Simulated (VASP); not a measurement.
A run of VASP 6.6.1 is set up as follows.

INCAR

```
ALGO = Normal ; EDIFF = 1E-6
ENCUT = 600 ; GGA = PE
GGA_COMPAT = False ; ISIF = 2
ISMEAR = -1 ; LASPH = True
LCHARG = True ; LELF = True
LREAL = False ; LVHAR = True
LWAVE = False ; NBANDS = 54
NELM = 120 ; PREC = Accurate
SIGMA = 0.1
```

The input KPOINTS:

```
k-points
0
Gamma
  5 5 2
```

File POSCAR:

```
CaLuBi2O4
1.0
    3.8008660000      0.0000000000      0.0000000000
    0.0000000000      3.8008660000      0.0000000000
    0.0000000000      0.0000000000      9.0251760000
Lu Bi O Ca
1 2 4 1
Direct
    0.0000000000      0.0000000000      0.0000000000
    0.5000000000      0.5000000000      0.7293000000
    0.5000000000      0.5000000000      0.2707000000
    0.5000000000      0.0000000000      0.8540000000
    0.0000000000      0.5000000000      0.8540000000
    0.5000000000      0.0000000000      0.1460000000
    0.0000000000      0.5000000000      0.1460000000
    0.0000000000      0.0000000000      0.5000000000
```

Potentials or basis: VASP PAW PBE potentials, release 64 (Lu, Bi_d, O, Ca_sv).

Launch:

```bash
$ cat potpaw_PBE.64/Lu/POTCAR potpaw_PBE.64/Bi_d/POTCAR potpaw_PBE.64/O/POTCAR potpaw_PBE.64/Ca_sv/POTCAR > POTCAR
$ mpirun -np 1 vasp_std > vasp.out
```

(1) Predict the band gap on the k mesh.

(2) Predict the pressure.

Answers

(1) zero (an odd number of electrons rules out a gap without spin polarisation).

(2) 13.6 GPa.

Caveat: the cell stands under pressure; spin-orbit coupling is left out, which moves the levels of the heavy elements; an odd number of electrons without spin polarisation forces a metal; a magnetic or distorted state may lie lower.

The PBE single point behind this (8 atoms in its input) needed 2.7 min on one MPI rank of Intel Xeon 8481C. The host was shared, so the time is rough.
